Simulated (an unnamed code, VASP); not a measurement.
## Bi in VASP and in the unnamed code

```
CELL_PARAMETERS angstrom
4.01300 0.00000 0.00000
-2.00650 3.47536 0.00000
0.00000 0.00000 28.00000
ATOMIC_POSITIONS crystal
Bi 0.33333 0.66667 0.51970
Bi 0.66667 0.33333 0.48030
```

Alike in both runs: task single point; functional LDA; k mesh 9 × 9 × 1; occupations gaussian, width 0.02 eV; no spin polarisation.

|  | VASP | unnamed code |
| --- | --- | --- |
| version | VASP 6.6.1 | unnamed code |
| potentials or method | VASP PAW LDA potentials, release 64 (Bi_d) | scalar-relativistic, plane waves, PAW |
| plane-wave cutoff (eV) | 520 | 420 |
| valence electrons in the cell | 30 | 30 |

```tsv
	VASP	unnamed code	unnamed code less VASP
gap on the k mesh at the Fermi level (eV)	none	none	-
rms of the force components (eV/Å)	4.615	4.568	-0.0466
```

LDA's correlation is that of Perdew and Zunger in VASP and of Perdew and Wang (1992) in the unnamed code. Atom by atom the forces differ by 0.047 eV/Å (rms over components). A gap of «none» marks a metal or a gap that the smearing closes.

Neither program's run includes spin-orbit coupling.

How long it took:

- unnamed code: 6.5 s of wall time on 1 thread of an Arm Neoverse V1, started by `dft run input.yaml --threads 1 --pin off --max-ram 3072MiB --backend cpu --events-out ev --progress --plain --runs-dir out`.

Each time is that of a single run on a host shared with other jobs, which can slow it. A time includes anything else that the run computed. The unnamed code was a development build.
